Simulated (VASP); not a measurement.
Set up this calculation in VASP 6.6.1, as the native input.

```yaml
Task: single point
Functional: LDA
Potentials_or_basis: VASP PAW LDA potentials, release 64 (C, N)
Cutoff: 600 eV
k_mesh: 6 × 6 × 6
Occupations: gaussian, width 0.01 eV
Spin: no spin polarisation
Dipole_correction: no
Further_INCAR_settings: ALGO = Normal; EDIFF = 1e-06; NBANDS = 25
```

The structure of C3N4 lies in POSCAR:

```
C3N4
1.0
    2.3922170000      1.3811470000      3.5688930000
   -2.3922170000      1.3811470000      3.5688930000
    0.0000000000     -2.7622940000      3.5688930000
C N
3 4
Direct
    0.4900670000      0.4900670000      0.0193280000
    0.4900670000      0.0193280000      0.4900670000
    0.0193280000      0.4900670000      0.4900670000
    0.6597020000      0.1701150000      0.1701150000
    0.1701150000      0.1701150000      0.6597020000
    0.6656050000      0.6656050000      0.6656050000
    0.1701150000      0.6597020000      0.1701150000
```

One way to write it, as run:

INCAR

```
ALGO     = Normal         # electronic algorithm
EDIFF    = 1E-6           # SCF threshold, eV
ENCUT    = 600            # plane-wave cutoff, eV
GGA      = CA             # functional
GGA_COMPAT= F            
ISIF     = 2              # what is computed and relaxed
ISMEAR   = 0              # smearing method
LASPH    = T              # aspherical terms in the spheres
LCHARG   = F              # write CHGCAR
LREAL    = F              # projectors in reciprocal space
LWAVE    = F              # write WAVECAR
NBANDS   = 25             # bands
NELM     = 120            # most SCF steps
PREC     = Accurate       # precision mode
SIGMA    = 0.01           # smearing width, eV
```

KPOINTS

```
k-points
0
Gamma
  6 6 6
```

Potentials or basis: VASP PAW LDA potentials, release 64 (C, N).

The run is started by

```sh
$ cat potpaw_LDA.64/C/POTCAR potpaw_LDA.64/N/POTCAR > POTCAR
$ mpirun -np 1 vasp_std > vasp.out
```

Results of the run:

```
Pressure               : -7.9 GPa
Largest force          : 0.532 eV/Å
Band gap on the k mesh : 1.26 eV
```

Caveat: the stress differs along the axes, from -11 to -2 GPa.

Run time: 46 s on 1 thread of Intel Xeon 8481C, on a shared host, peak memory 0.19 GiB.
